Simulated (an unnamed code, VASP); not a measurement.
# One calculation of TiHSe2, two programs

```
Ti Se H
1.0
     3.48411    0.00000    0.00000
    -1.74205    3.01732    0.00000
     0.00000    0.00000   20.12850
Ti Se H
1 2 1
Direct
  0.00000 0.00000 0.27644
  0.33333 0.66667 0.35415
  0.66667 0.33333 0.19872
  0.66667 0.33333 0.48183
```

Alike in both runs: task single point; functional PBE; dispersion D3(BJ); k mesh 9 × 9 × 1; occupations gaussian, width 0.1 eV; collinear spin.

```csv
,VASP,unnamed code
version,VASP 6.6.1,unnamed code
potentials or method,"VASP PAW PBE potentials, release 64 (Ti_sv, Se, H), cutoff 400 eV","scalar-relativistic, plane waves, PAW"
valence electrons in the cell,25,45
```

The unnamed code gave:

| Property | Result |
| --- | --- |
| gap on the k mesh at the Fermi level (eV) | none |
| rms of the force components (eV/Å) | 0.023 |
| net moment per atom (μB) | 0.25 |
| size of the moment on the site where the two differ most (μB) | 0.88 |

Q: What did VASP give for the same quantities?

A: gap on the k mesh at the Fermi level (eV): none; rms of the force components (eV/Å): 0.025; net moment per atom (μB): 0.25; size of the moment on the site where the two differ most (μB): 0.38.

Site moments also hang on the region over which each program counts them. Atom by atom the forces differ by 0.010 eV/Å (rms over components). A gap of «none» marks a metal or a gap that the smearing closes. VASP's potentials hold 25 valence electrons a cell and the unnamed code's 45, so a difference there can come from the potentials and not from the codes.

Time and hardware:

|  | VASP | unnamed code |
| --- | --- | --- |
| wall time | not given | 17 s |
| run on | 1 core | 1 thread |
| processor | Intel Xeon 8259CL | Arm Neoverse V2 |
| launch command | `mpirun -np 1 vasp_std > vasp.out` | `dft run input.yaml --threads 1 --pin off --max-ram 3072MiB --backend cpu --events-out ev --progress --plain --runs-dir out` |

Each time is that of a single run on a host shared with other jobs, which can slow it. A time includes anything else that the run computed. The unnamed code was a development build.
